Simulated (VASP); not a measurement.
Write the native input for VASP 6.6.1 that does the following.

* Task: electric field gradients
* Functional: PBE
* Potentials or basis: VASP PAW PBE potentials, release 64 (Zn, As, N)
* Cutoff: 520 eV
* k mesh: 8 × 8 × 8
* Occupations: fermi-dirac, width 0.15 eV
* Spin: no spin polarisation
* Dipole correction: no
* Further INCAR settings: ALGO = Normal; EDIFF = 1e-08; NBANDS = 31

The structure of Zn3AsN lies in POSCAR:

```
Zn3AsN
1.0
    4.1734074250      0.0000000000      0.0000000000
    0.0000000000      4.1734074250      0.0000000000
    0.0000000000      0.0000000000      4.1734074250
Zn As N
3 1 1
Direct
    0.0000000000      0.5000000000      0.5000000000
    0.5000000000      0.0000000000      0.5000000000
    0.5000000000      0.5000000000      0.0000000000
    0.0000000000      0.0000000000      0.0000000000
    0.5000000000      0.5000000000      0.5000000000
```

One way to write it, as run:

INCAR

```
SYSTEM = Zn3AsN
PREC = Accurate ; ENCUT = 520
EDIFF = 1E-8 ; ISMEAR = -1
SIGMA = 0.15 ; LREAL = .FALSE.
LASPH = .TRUE. ; NELM = 120
ALGO = Normal ; ISIF = 2
LWAVE = .FALSE. ; LCHARG = .FALSE.
GGA = PE ; LEFG = .TRUE.
NBANDS = 31 ; GGA_COMPAT = .FALSE.
```

KPOINTS

```
regular mesh
0
G
  8 8 8
  0 0 0
```

Potentials or basis: VASP PAW PBE potentials, release 64 (Zn, As, N).

Launch:

```console
$ cat potpaw_PBE.64/Zn/POTCAR potpaw_PBE.64/As/POTCAR potpaw_PBE.64/N/POTCAR > POTCAR
$ mpirun -np 1 vasp_std > vasp.out
```

It gave:

The pressure is 0.5 GPa, the band gap on the k mesh is zero (bands 23 and 24 overlap by 0.34 eV) and the largest electric field gradient by atom is Zn -86.7; As -0.0; N -0.0 V/Å².

Caveat: semilocal functionals underestimate gaps, and a narrow one can read as zero; without QUAD_EFG the Cq values of the log hold for a quadrupole moment of 1 mb, not for the nuclei.

It took 59 s on 1 thread of Intel(R) Xeon(R) Processor (Emerald Rapids), on a shared host, peak memory 0.22 GiB.
